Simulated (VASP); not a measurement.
# MgO (P4mm) in VASP: a series of runs

MgO is run at these levels: r2SCAN; tasks: single point.

Everything below comes from runs of VASP 6.6.1. Logs are shortened: lines on timing, memory, paths and dates and some standing lists are left out, and cuts for length are marked.

## Step 1: The cell of the first run

It takes space group P4mm (No. 99, tetragonal). The conventional cell has a = 4.204 Å, b = 4.204 Å, c = 4.204 Å, α = 90.00°, β = 90.00°, γ = 90.00°. Mg (site symmetry 4mm) has 6 O at 1.98 to 2.23 Å within 2.6 Å. Within 2.8 Å of Mg (site symmetry 2mm) lie 6 O at 2.10 to 2.11 Å. Mg (site symmetry 4mm) has 6 O at 2.10 Å within 2.8 Å. O (site symmetry 4mm) has 6 Mg at 1.98 to 2.23 Å within 2.6 Å. Within 3.1 Å of O (site symmetry 2mm) lie 6 Mg at 2.10 Å and 12 O at 2.89 to 3.06 Å. O (site symmetry 4mm) has 6 Mg at 2.10 Å within 2.8 Å.

## Step 2: Single point, r2SCAN (atom 5 (O) moved +0.125 Å towards its neighbour atom 1 (Mg) at 2.102 Å)

POSCAR

```
MgO
1.0
    4.2042173703      0.0000000000      0.0000000000
    0.0000000000     -4.2042173703      0.0000000000
    0.0000000000      0.0000000000     -4.2042173703
Mg O
4 4
Direct
    0.0000000000      0.0000000000      0.0000000000
    0.5000000000      0.5000000000      0.0000000000
    0.5000000000      0.0000000000      0.5000000000
    0.0000000000      0.5000000000      0.5000000000
    0.4702679503      0.0000000000      0.0000000000
    0.0000000000      0.5000000000      0.0000000000
    0.0000000000      0.0000000000      0.5000000000
    0.5000000000      0.5000000000      0.5000000000
```

INCAR.step1

```
SYSTEM = MgO
ALGO = Normal
EDIFF = 1E-4
ENCUT = 520
GGA = PE
ISMEAR = 0
LASPH = .TRUE.
LCHARG = .FALSE.
LREAL = .FALSE.
LWAVE = .TRUE.
NBANDS = 26
NELM = 100
PREC = Accurate
SIGMA = 0.05
```

INCAR.step2

```
SYSTEM = MgO
ALGO = Normal
EDIFF = 1E-6
ENCUT = 520
ISIF = 2
ISMEAR = 0
ISTART = 1
LASPH = .TRUE.
LCHARG = .FALSE.
LMIXTAU = .TRUE.
LREAL = .FALSE.
LWAVE = .FALSE.
METAGGA = R2SCAN
NBANDS = 26
NELM = 100
PREC = Accurate
SIGMA = 0.05
```

KPOINTS

```
k-points
0
G
  6 6 6
  0 0 0
```

Potentials or basis: VASP PAW PBE potentials, release 64 (Mg, O).

Launch:

```bash
$ cat potpaw_PBE.64/Mg/POTCAR potpaw_PBE.64/O/POTCAR > POTCAR
$ cp INCAR.step1 INCAR
$ mpirun -np 1 vasp_std > vasp.out
$ cp INCAR.step2 INCAR
$ mpirun -np 1 vasp_std > vasp.out
```

OUTCAR:

```text
SYSTEM = MgO
   EDIFF = 1E-6
   ENCUT = 520
   ISIF = 2
   ISMEAR = 0
   ISTART = 1
   LASPH = .TRUE.
   LREAL = .FALSE.
   METAGGA = R2SCAN
   NELM = 100
   PREC = Accurate

 ion  position               nearest neighbor table
   1  0.000  0.000  0.000-   5 1.98   6 2.10   7 2.10   7 2.10   6 2.10   5 2.23   3 2.97   4 2.97
                             2 2.97   2 2.97   4 2.97   3 2.97   4 2.97   2 2.97   3 2.97   4 2.97
   2  0.500  0.500  0.000-   6 2.10   8 2.10   8 2.10   6 2.10   5 2.11   5 2.11   3 2.97   4 2.97
                             1 2.97   1 2.97   3 2.97   3 2.97   3 2.97   1 2.97   4 2.97   4 2.97
   3  0.500  0.000  0.500-   7 2.10   8 2.10   8 2.10   7 2.10   5 2.11   5 2.11   1 2.97   2 2.97
                             1 2.97   2 2.97   4 2.97   2 2.97   2 2.97   1 2.97   4 2.97   4 2.97
   4  0.000  0.500  0.500-   6 2.10   7 2.10   8 2.10   6 2.10   7 2.10   8 2.10   1 2.97   2 2.97
                             1 2.97   1 2.97   3 2.97   2 2.97   1 2.97   2 2.97   3 2.97   3 2.97
   5  0.470  0.000  0.000-   1 1.98   2 2.11   3 2.11   3 2.11   2 2.11   1 2.23
   6  0.000  0.500  0.000-   1 2.10   2 2.10   4 2.10   4 2.10   1 2.10   2 2.10
   7  0.000  0.000  0.500-   1 2.10   3 2.10   4 2.10   1 2.10   4 2.10   3 2.10
   8  0.500  0.500  0.500-   2 2.10   3 2.10   4 2.10   2 2.10   3 2.10   4 2.10

  LATTYP: Found a simple cubic cell.
 ALAT       =     4.2042173703

  Lattice vectors:

 A1 = (   4.2042173703,   0.0000000000,   0.0000000000)
 A2 = (   0.0000000000,  -4.2042173703,   0.0000000000)
 A3 = (   0.0000000000,   0.0000000000,  -4.2042173703)

Analysis of symmetry for initial positions (statically):
=====================================================================
 Subroutine PRICEL returns:
 Original cell was already a primitive cell.

 Routine SETGRP: Setting up the symmetry group for a
 simple cubic supercell.

 Subroutine GETGRP returns: Found  8 space group operations
 (whereof  8 operations were pure point group operations)
 out of a pool of 48 trial point group operations.

The static configuration has the point symmetry C_4v.

Analysis of symmetry for dynamics (positions and initial velocities):
=====================================================================
 Subroutine PRICEL returns:
 Original cell was already a primitive cell.

 Routine SETGRP: Setting up the symmetry group for a
 simple cubic supercell.

 Subroutine GETGRP returns: Found  8 space group operations
 (whereof  8 operations were pure point group operations)
 out of a pool of 48 trial point group operations.

The dynamic configuration has the point symmetry C_4v.

 Subroutine INISYM returns: Found  8 space group operations
 (whereof  8 operations are pure point group operations),
 and found     1 'primitive' translations

----------------------------------------------------------------------------------------

                                     Primitive cell

  volume of cell :      74.3114

  direct lattice vectors                    reciprocal lattice vectors
     4.204217370  0.000000000  0.000000000     0.237856398  0.000000000  0.000000000
     0.000000000 -4.204217370  0.000000000     0.000000000 -0.237856398  0.000000000
     0.000000000  0.000000000 -4.204217370     0.000000000  0.000000000 -0.237856398

  length of vectors
     4.204217370  4.204217370  4.204217370     0.237856398  0.237856398  0.237856398

  position of ions in fractional coordinates (direct lattice)
     0.000000000  0.000000000  0.000000000
     0.500000000  0.500000000  0.000000000
     0.500000000  0.000000000  0.500000000
     0.000000000  0.500000000  0.500000000
     0.470267950  0.000000000  0.000000000
     0.000000000  0.500000000  0.000000000
     0.000000000  0.000000000  0.500000000
     0.500000000  0.500000000  0.500000000

  ion indices of the primitive-cell ions
   primitive index   ion index
                 1           1
                 2           2
                 3           3
                 4           4
                 5           5
                 6           6
                 7           7
                 8           8

----------------------------------------------------------------------------------------

 KPOINTS: k-points

Automatic generation of k-mesh.
 Grid dimensions read from file:
 generate k-points for:    6    6    6

 Generating k-lattice:

  Cartesian coordinates                     Fractional coordinates (reciprocal lattice)
     0.039642733  0.000000000  0.000000000     0.166666667  0.000000000  0.000000000
     0.000000000 -0.039642733  0.000000000     0.000000000  0.166666667  0.000000000
     0.000000000  0.000000000 -0.039642733     0.000000000  0.000000000  0.166666667

  Length of vectors
     0.039642733  0.039642733  0.039642733

  Shift w.r.t. Gamma in fractional coordinates (k-lattice)
     0.000000000  0.000000000  0.000000000

 Subroutine IBZKPT returns following result:
 ===========================================

 Found     40 irreducible k-points:

 Following reciprocal coordinates:
            Coordinates               Weight
  0.000000  0.000000  0.000000      1.000000
  0.166667  0.000000  0.000000      2.000000
  0.000000  0.166667  0.000000      4.000000
  0.333333  0.000000  0.000000      2.000000
  0.000000  0.333333  0.000000      4.000000
  0.500000  0.000000  0.000000      1.000000
[... 16 lines left out ...]
  0.166667  0.166667  0.166667      8.000000
  0.333333  0.166667  0.166667      8.000000
 [... further k-points ...]
   k-points           NKPTS =     40   k-points in BZ     NKDIM =     40   number of bands    NBANDS=     26
   number of dos      NEDOS =    301   number of ions     NIONS =      8
   total plane-waves  NPLWV =  32768
   dimension x,y,z NGX =    32 NGY =   32 NGZ =   32
   dimension x,y,z NGXF=    64 NGYF=   64 NGZF=   64
   ions per type =               4   4
   NGX,Y,Z   is equivalent  to a cutoff of  12.65, 12.65, 12.65 a.u.
   NGXF,Y,Z  is equivalent  to a cutoff of  25.31, 25.31, 25.31 a.u.
 SYSTEM =  MgO
   PREC   = accura    normal or accurate (medium, high low for compatibility)
   ISTART =      1    job   : 0-new  1-cont  2-samecut
   ICHARG =      0    charge: 1-file 2-atom 10-const
   ISPIN  =      1    spin polarized calculation?
   LNONCOLLINEAR =      F non collinear calculations
   LSORBIT =      F    spin-orbit coupling
   LASPH  =      T    aspherical Exc in radial PAW
   ENCUT  =  520.0 eV  38.22 Ry    6.18 a.u.   7.82  7.82  7.82*2*pi/ulx,y,z
   NELM   =    100;   NELMIN=  2; NELMDL=  0     # of ELM steps
   EDIFF  = 0.1E-05   stopping-criterion for ELM
   LREAL  =      F    real-space projection
   EDIFFG = 0.1E-04   stopping-criterion for IOM
   NSW    =      0    number of steps for IOM
   IBRION =     -1    ionic relax: 0-MD 1-quasi-New 2-CG
   NFREE  =      0    steps in history (QN), initial steepest desc. (CG)
   ISIF   =      2    stress and relaxation
   ISYM   =      2    0-nonsym 1-usesym 2-fastsym
   POTIM  = 0.5000    time-step for ionic-motion
   TEBEG  =    0.0;   TEEND  =   0.0 temperature during run
   PSTRESS=    0.0 pullay stress
   NELECT =      32.0000    total number of electrons
   NUPDOWN=      -1.0000    fix difference up-down
   EMIN   =  10.00;   EMAX   =-10.00  energy-range for DOS
   EFERMI =   0.00;   METHOD = LEGACY
   ISMEAR =     0;   SIGMA  =   0.05  broadening in eV -4-tet -1-fermi 0-gaus
   EFERMI_NEDOS =   21; number of points for ismear=-14 and -15
   IALGO  =     38    algorithm
   IMIX   =      4    mixing-type and parameters
     AMIX     =   0.40;   BMIX     =  1.00
     AMIX_MAG =   1.60;   BMIX_MAG =  1.00
  volume/ion in A,a.u.               =       9.29        62.68
  Fermi-wavevector in a.u.,A,eV,Ry     =   1.236250  2.336174 20.793977  1.528314
  Thomas-Fermi vector in A             =   2.370866
   LORBIT       =      0    0 simple, 1 ext, 2 COOP (PROOUT), +10 PAW based schemes
   METAGGA = R2SCAN    functional components
   LHFCALC =     F    Hartree Fock is set to
   AEXX    =    0.0000 exact exchange contribution
   IVDW    =     0    specifies the selected vdW correction
   LEPSILON=     F    determine dielectric tensor
   LRPA    =     F    only Hartree local field effects (RPA)
 non-spin polarized calculation
 Gauss-broadening in eV      SIGMA  =   0.05
  energy-cutoff  :      520.00
  volume of cell :       74.31
 maximum number of plane-waves:      2016
 NGX is ok and might be reduce to    32

 number of electron      31.9999992 magnetization

 Free energy of the ion-electron system (eV)
  ---------------------------------------------------
  ext. energy  EPLUGINS =         0.00000000
  ---------------------------------------------------
  free energy    TOTEN  =       -64.55310427 eV

  energy without entropy =      -64.55310427  energy(sigma->0) =      -64.55310427

 E-fermi :   3.1072     XC(G=0): -11.6217

 val. band max:        2.8227856367   @ k =   0.0000   0.0000   0.0000
 cond. band min:       8.4537469787   @ k =   0.0000   0.0000   0.0000
 fundamental gap:      5.6309613420
 Fermi energy:         3.1071938331

 k-point     1 :       0.0000    0.0000    0.0000
  band No.  band energies     occupation
      1     -15.4130      2.00000
      2     -13.9054      2.00000
      3     -13.8925      2.00000
      4     -13.8850      2.00000
      5      -1.3073      2.00000
      6      -1.3073      2.00000
[... 18 lines left out ...]
     25      17.1642      0.00000
     26      17.2375      0.00000

 k-point     2 :       0.1667    0.0000    0.0000
  band No.  band energies     occupation
      1     -15.3162      2.00000
      2     -14.0017      2.00000
      3     -13.8800      2.00000
      4     -13.8796      2.00000
      5      -1.1714      2.00000
      6      -1.1714      2.00000
[... 18 lines left out ...]
     25      17.0108      0.00000
     26      17.2989      0.00000

 k-point     3 :       0.0000    0.1667    0.0000
  band No.  band energies     occupation
      1     -15.3156      2.00000
      2     -14.0027      2.00000
      3     -13.8863      2.00000
      4     -13.8735      2.00000
      5      -1.1858      2.00000
      6      -1.1709      2.00000
[... 18 lines left out ...]
     25      16.9948      0.00000
     26      17.3106      0.00000

 k-point     4 :       0.3333    0.0000    0.0000
  band No.  band energies     occupation
      1     -15.0497      2.00000
      2     -14.2830      2.00000
      3     -13.8544      2.00000
      4     -13.8535      2.00000
      5      -0.7785      2.00000
      6      -0.7785      2.00000
[... 18 lines left out ...]
     25      16.5286      0.00000
     26      16.5483      0.00000

 k-point     5 :       0.0000    0.3333    0.0000
  band No.  band energies     occupation
      1     -15.0463      2.00000
      2     -14.2879      2.00000
      3     -13.8597      2.00000
      4     -13.8483      2.00000
      5      -0.7930      2.00000
      6      -0.7751      2.00000
[... 18 lines left out ...]
     25      16.5936      0.00000
     26      16.8570      0.00000

 k-point     6 :       0.5000    0.0000    0.0000
  band No.  band energies     occupation
      1     -14.7346      2.00000
      2     -14.6060      2.00000
      3     -13.8413      2.00000
      4     -13.8402      2.00000
      5      -0.2596      2.00000
      6      -0.2596      2.00000
[... 427 lines left out ...]
 k-point    21 :       0.5000    0.5000    0.0000
  band No.  band energies     occupation
      1     -14.2894      2.00000
      2     -14.2258      2.00000
      3     -14.2135      2.00000
      4     -14.1390      2.00000
      5      -0.7839      2.00000
      6      -0.7292      2.00000
[... 18 lines left out ...]
     25      17.8446      0.00000
     26      17.8710      0.00000

 k-point    22 :       0.0000    0.5000    0.5000
  band No.  band energies     occupation
      1     -14.2254      2.00000
      2     -14.2174      2.00000
      3     -14.2138      2.00000
      4     -14.2138      2.00000
      5      -0.6828      2.00000
      6      -0.6828      2.00000
[... 18 lines left out ...]
     25      18.0802      0.00000
     26      18.0961      0.00000

 k-point    23 :       0.1667    0.1667    0.1667
  band No.  band energies     occupation
      1     -15.1329      2.00000
      2     -13.9918      2.00000
      3     -13.9623      2.00000
      4     -13.9382      2.00000
      5      -1.0310      2.00000
      6      -0.9930      2.00000
[... 18 lines left out ...]
     25      17.0035      0.00000
     26      17.1626      0.00000

 k-point    24 :       0.3333    0.1667    0.1667
  band No.  band energies     occupation
      1     -14.8896      2.00000
      2     -14.2095      2.00000
      3     -13.9340      2.00000
      4     -13.9337      2.00000
      5      -0.8842      2.00000
      6      -0.8624      2.00000
[... 18 lines left out ...]
     25      16.8028      0.00000
     26      16.8227      0.00000

 [... further k-points ...]
[... 5 lines left out ...]
  --------------------------------------------------------------------------------------
  -------------------------------------------------------------------------------------
  Total        0.0983806     -0.5164640     -0.5164640      0.0000000     -0.0000000     -0.0000000
  in kB        2.1211170    -11.1351256    -11.1351256      0.0000000     -0.0000000     -0.0000000
  external PRESSURE =      -6.7163780 kB  Pullay stress =       0.0000000 kB

 VOLUME and BASIS-vectors are now :
 -----------------------------------------------------------------------------
  energy-cutoff  :      520.00
  volume of cell :       74.31
      direct lattice vectors                 reciprocal lattice vectors
     4.204217370  0.000000000  0.000000000     0.237856398  0.000000000  0.000000000
     0.000000000 -4.204217370  0.000000000     0.000000000 -0.237856398  0.000000000
     0.000000000  0.000000000 -4.204217370     0.000000000  0.000000000 -0.237856398

 POSITION                                       TOTAL-FORCE (eV/Angst)
 -----------------------------------------------------------------------------------
      0.00000      0.00000      0.00000        -0.410590     -0.000000     -0.000000
      2.10211     -2.10211      0.00000        -0.209099      0.000000     -0.000000
      2.10211      0.00000     -2.10211        -0.209099     -0.000000     -0.000000
      0.00000     -2.10211     -2.10211         0.040439     -0.000000     -0.000000
      1.97711      0.00000      0.00000         1.519108     -0.000000      0.000000
      0.00000     -2.10211      0.00000        -0.398646     -0.000000     -0.000000
      0.00000      0.00000     -2.10211        -0.398646     -0.000000     -0.000000
      2.10211     -2.10211     -2.10211         0.066534      0.000000     -0.000000
 -----------------------------------------------------------------------------------
    total drift:                               -0.000298     -0.000000     -0.000001

  FREE ENERGIE OF THE ION-ELECTRON SYSTEM (eV)
  ---------------------------------------------------
  free  energy   TOTEN  =       -64.5531042680 eV

  energy  without entropy=      -64.5531042680  energy(sigma->0) =      -64.55310427
```

Run time: 2.1 min. Hardware: 1 thread of AMD EPYC 9R45 (Zen 5), shared host; peak memory 0.19 GiB.

What came out:

```yaml
Free_energy: -64.5531 eV
Pressure: -0.7 GPa
Largest_force: 1.519 eV/Å
Band_gap_on_the_k_mesh: 5.63 eV
```

Forces on the atoms (eV/Å):
```
Mg  -0.411  0.000  0.000
Mg  -0.209  0.000  0.000
Mg  -0.209  0.000  0.000
Mg   0.040  0.000  0.000
O    1.519  0.000  0.000
O   -0.399  0.000  0.000
O   -0.399  0.000  0.000
O    0.067  0.000  0.000
```

Stress tensor (GPa, compression positive):
```
 0.21  0.00  0.00
 0.00 -1.11  0.00
 0.00  0.00 -1.11
```

Levels at points of the mesh, in eV from the valence-band top:
```csv
k point,band 14,band 15,band 16,band 17,band 18,band 19
"(0.00, 0.00, 0.00)",-0.01,0.00,0.00,5.63,10.03,10.03
"(0.50, 0.00, 0.00)",-0.82,-0.68,-0.68,8.86,9.20,12.13
"(0.00, 0.50, 0.00)",-0.75,-0.75,-0.73,8.97,9.03,11.83
"(0.50, 0.50, 0.00)",-0.68,-0.66,-0.61,10.05,10.19,10.80
"(0.00, 0.50, 0.50)",-0.68,-0.67,-0.67,10.31,10.46,10.46
"(0.50, 0.50, 0.50)",-0.68,-0.66,-0.66,8.74,8.83,8.83
```

Caveat: the cell differs from its parent crystal (atom 5 (O) moved +0.125 Å towards its neighbour atom 1 (Mg) at 2.102 Å); the PAW data sets were made with another functional, which shifts forces and pressure a little.

[end of part 1 of 2]
